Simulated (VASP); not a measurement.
# Hf2Si (I4/mcm) in VASP: further runs, part 2 of 2

VASP 6.6.1. Earlier steps stand in the parts before.

## Step 5: Single point, PBEsol

This run uses another cell than the first one, of 18.29 Å³/atom.

File INCAR:

```
PREC     = Accurate       # precision mode
ENCUT    = 520            # plane-wave cutoff, eV
EDIFF    = 1E-6           # SCF threshold, eV
ISMEAR   = 0              # smearing method
SIGMA    = 0.1            # smearing width, eV
LREAL    = False          # projectors in reciprocal space
LASPH    = True           # aspherical terms in the spheres
NELM     = 100            # most SCF steps
ALGO     = Fast           # electronic algorithm
ISIF     = 2              # what is computed and relaxed
LWAVE    = False          # write WAVECAR
LCHARG   = False          # write CHGCAR
GGA      = PS             # functional
NBANDS   = 33             # bands
```

File KPOINTS:

```
Automatic mesh
0
Gamma
  10 10 10
```

File POSCAR:

```
Hf2Si
1.0
   -3.2628218756      3.2628218756      2.5773239809
    3.2628218756     -3.2628218756      2.5773239809
    3.2628218756      3.2628218756     -2.5773239809
Hf Si
4 2
Direct
    0.8432029439      0.6567970561      0.5000000000
    0.3432029439      0.8432029439      0.1864058879
    0.1567970561      0.3432029439      0.5000000000
    0.6567970561      0.1567970561      0.8135941121
    0.7500000000      0.7500000000      0.0000000000
    0.2500000000      0.2500000000      0.0000000000
```

Potentials or basis: VASP PAW PBE potentials, release 64 (Hf_pv, Si).

On the command line:

```sh
> cat potpaw_PBE.64/Hf_pv/POTCAR potpaw_PBE.64/Si/POTCAR > POTCAR
> mpirun -np 1 vasp_std > vasp.out
```

OUTCAR:

```text
PREC = Accurate
   ENCUT = 520
   EDIFF = 1E-6
   ISMEAR = 0
   LREAL = False
   LASPH = True
   NELM = 100
   ISIF = 2
   GGA = PS

 ion  position               nearest neighbor table
   1  0.843  0.657  0.500-   6 2.78   5 2.78   5 2.78   6 2.78   3 2.89   3 3.10   3 3.10   2 3.29
                             4 3.29   4 3.29   2 3.29   2 3.48   4 3.48   2 3.48   4 3.48
   2  0.343  0.843  0.186-   6 2.78   5 2.78   5 2.78   6 2.78   4 2.89   4 3.10   4 3.10   3 3.29
                             1 3.29   1 3.29   3 3.29   1 3.48   3 3.48   1 3.48   3 3.48
   3  0.157  0.343  0.500-   5 2.78   6 2.78   6 2.78   5 2.78   1 2.89   1 3.10   1 3.10   2 3.29
                             4 3.29   4 3.29   2 3.29   2 3.48   4 3.48   4 3.48   2 3.48
   4  0.657  0.157  0.814-   6 2.78   5 2.78   5 2.78   6 2.78   2 2.89   2 3.10   2 3.10   3 3.29
                             1 3.29   1 3.29   3 3.29   1 3.48   3 3.48   1 3.48   3 3.48
   5  0.750  0.750  0.000-   6 2.58   6 2.58   3 2.78   1 2.78   3 2.78   1 2.78   2 2.78   4 2.78
                             4 2.78   2 2.78
   6  0.250  0.250  0.000-   5 2.58   5 2.58   1 2.78   3 2.78   1 2.78   3 2.78   4 2.78   2 2.78
                             4 2.78   2 2.78

  LATTYP: Found a body centered tetragonal cell.
 ALAT       =     6.5256437512
 C/A-ratio  =     0.7899064304

  Lattice vectors:

 A1 = (  -3.2628218756,   3.2628218756,   2.5773239809)
 A2 = (   3.2628218756,  -3.2628218756,   2.5773239809)
 A3 = (   3.2628218756,   3.2628218756,  -2.5773239809)

Analysis of symmetry for initial positions (statically):
=====================================================================
 Subroutine PRICEL returns:
 Original cell was already a primitive cell.

 Routine SETGRP: Setting up the symmetry group for a
 body centered tetragonal supercell.

 Subroutine GETGRP returns: Found 16 space group operations
 (whereof  8 operations were pure point group operations)
 out of a pool of 16 trial point group operations.

The static configuration has the point symmetry C_4h.
 The point group associated with its full space group is D_4h.

Analysis of symmetry for dynamics (positions and initial velocities):
=====================================================================
[... 146 lines left out ...]
   AEXX    =    0.0000 exact exchange contribution
   IVDW    =     0    specifies the selected vdW correction
   LEPSILON=     F    determine dielectric tensor
   LRPA    =     F    only Hartree local field effects (RPA)
 non-spin polarized calculation
 RMM-DIIS sequential band-by-band and
 Gauss-broadening in eV      SIGMA  =   0.10
  energy-cutoff  :      520.00
  volume of cell :      109.75
 maximum number of plane-waves:      2978
   NGX = 19   NGY = 19   NGZ = 19

 number of electron      48.0000001 magnetization

 Free energy of the ion-electron system (eV)
  ---------------------------------------------------
  ext. energy  EPLUGINS =         0.00000000
  ---------------------------------------------------
  free energy    TOTEN  =       -58.30021428 eV

  energy without entropy =      -58.28854971  energy(sigma->0) =      -58.29438199

 E-fermi :   6.0481     XC(G=0): -11.6938

 val. band max:        6.0465468701   @ k =  -0.4000  -0.4000   0.4000
 cond. band min:       6.0543955281   @ k =   0.4000   0.1000   0.0000
 fundamental gap:      0.0078486580
 Fermi energy:         6.0481388452

 k-point     1 :       0.0000    0.0000    0.0000
  band No.  band energies     occupation
      1     -24.1893      2.00000
      2     -24.1779      2.00000
      3     -24.0629      2.00000
      4     -24.0629      2.00000
      5     -24.0301      2.00000
      6     -24.0301      2.00000
[... 853 lines left out ...]
     32      10.4125      0.00000
     33      10.5266      0.00000

 [... further k-points ...]

------------------------ aborting loop because EDIFF is reached ----------------------------------------

  FORCE on cell =-STRESS in cart. coord.  units (eV):
  Direction    XX          YY          ZZ          XY          YZ          ZX
  --------------------------------------------------------------------------------------
  -------------------------------------------------------------------------------------
  Total       -0.7975050     -0.7975050     -0.8267778      0.0000000     -0.0000000     -0.0000000
  in kB      -11.6420174    -11.6420174    -12.0693432      0.0000000     -0.0000000     -0.0000000
  external PRESSURE =     -11.7844593 kB  Pullay stress =       0.0000000 kB

 VOLUME and BASIS-vectors are now :
 -----------------------------------------------------------------------------
  energy-cutoff  :      520.00
  volume of cell :      109.75
      direct lattice vectors                 reciprocal lattice vectors
    -3.262821876  3.262821876  2.577323981     0.000000000  0.153241586  0.193999669
     3.262821876 -3.262821876  2.577323981     0.153241586  0.000000000  0.193999669
     3.262821876  3.262821876 -2.577323981     0.153241586  0.153241586  0.000000000

 POSITION                                       TOTAL-FORCE (eV/Angst)
 -----------------------------------------------------------------------------------
      1.02320      2.23962      2.57732        -0.009159      0.009159      0.000000
      2.23962     -1.02320      2.57732         0.009159      0.009159     -0.000000
      2.23962      1.02320      0.00000         0.009159     -0.009159      0.000000
      1.02320      4.28602      0.00000        -0.009159     -0.009159      0.000000
      0.00000      0.00000      3.86599         0.000000      0.000000      0.000000
      0.00000      0.00000      1.28866        -0.000000      0.000000      0.000000
 -----------------------------------------------------------------------------------
    total drift:                                0.000000     -0.000000     -0.000000

  FREE ENERGIE OF THE ION-ELECTRON SYSTEM (eV)
  ---------------------------------------------------
  free  energy   TOTEN  =       -58.3002142759 eV

  energy  without entropy=      -58.2885497099  energy(sigma->0) =      -58.29438199
```

OSZICAR:

```text
N       E                     dE             d eps       ncg     rms          rms(c)
DAV:   1     0.175945572029E+03    0.17595E+03   -0.25242E+04  6740   0.137E+03
DAV:   2    -0.493466531718E+02   -0.22529E+03   -0.21301E+03  7854   0.328E+02
DAV:   3    -0.606552097409E+02   -0.11309E+02   -0.10774E+02  9031   0.466E+01
DAV:   4    -0.608416870447E+02   -0.18648E+00   -0.18562E+00  8367   0.633E+00
DAV:   5    -0.608451379708E+02   -0.34509E-02   -0.34479E-02  8572   0.815E-01    0.983E+01
RMM:   6    -0.586632767157E+02    0.21819E+01   -0.37102E+00  7194   0.685E+00    0.634E+01
RMM:   7    -0.585234675807E+02    0.13981E+00   -0.64016E+00  9069   0.954E+00    0.565E+00
RMM:   8    -0.582961368741E+02    0.22733E+00   -0.99766E-01  7161   0.411E+00    0.138E+00
RMM:   9    -0.582990835793E+02   -0.29467E-02   -0.10830E-01  8293   0.139E+00    0.773E-01
RMM:  10    -0.583000129060E+02   -0.92933E-03   -0.17046E-02  9583   0.464E-01    0.183E-01
RMM:  11    -0.583001922025E+02   -0.17930E-03   -0.26229E-03  9367   0.172E-01    0.150E-01
RMM:  12    -0.583002131588E+02   -0.20956E-04   -0.40179E-04  9491   0.640E-02    0.105E-01
RMM:  13    -0.583002137942E+02   -0.63545E-06   -0.92448E-05  9186   0.308E-02    0.145E-02
RMM:  14    -0.583002140801E+02   -0.28589E-06   -0.16925E-05  7741   0.143E-02    0.602E-03
RMM:  15    -0.583002142759E+02   -0.19576E-06   -0.32711E-06  6883   0.570E-03
   1 F= -.58300214E+02 E0= -.58294382E+02  d E =-.116646E-01
```

Run time: 2.9 min. Hardware: 1 thread of Intel Xeon 6975P-C (Granite Rapids), shared host; peak memory 0.44 GiB.

What came out:

```
Free energy            : -58.3002 eV
Pressure               : -1.2 GPa
Largest force          : 0.013 eV/Å
Band gap on the k mesh : zero (bands 24 and 25 overlap by 0.81 eV)
```

Forces on the atoms (eV/Å):
```
Hf  -0.009  0.009  0.000
Hf   0.009  0.009  0.000
Hf   0.009 -0.009  0.000
Hf  -0.009 -0.009  0.000
Si   0.000  0.000  0.000
Si   0.000  0.000  0.000
```

Caveat: the PAW data sets were made with another functional, which shifts forces and pressure a little; spin-orbit coupling is left out, which moves the levels of the heavy elements.

## Step 6: The runs side by side

```tsv
task	cell	cutoff (eV)	gap on the mesh (eV)	pressure (GPa)	largest force (eV/Å)
relaxation of cell and atoms	relaxed from a = 5.303 Å, angles 103.7, 103.7, 121.7°, 6 atoms, atomic positions A	600	none	0.0	-
single point	a = 5.228 Å, angles 103.8, 103.8, 121.6°, 6 atoms, atomic positions B	520	none	3.9	0.01
single point	a = 5.262 Å, angles 103.8, 103.8, 121.6°, 6 atoms, atomic positions B	520	none	0.8	0.01
single point	a = 5.285 Å, angles 103.8, 103.8, 121.6°, 6 atoms, atomic positions C	520	none	-1.2	0.01
```

Alike in all rows: level PBEsol; potentials or basis VASP PAW PBE potentials, release 64 (Hf_pv, Si); no spin polarisation; k mesh 10 × 10 × 10; smearing gaussian 0.1 eV.

Caveats: the PAW data sets were made with another functional, which shifts forces and pressure a little; spin-orbit coupling is left out, which moves the levels of the heavy elements; the cell stands under pressure (at least some runs).

Total energies depend on the potentials used, so only differences within one code and one set of settings carry meaning.
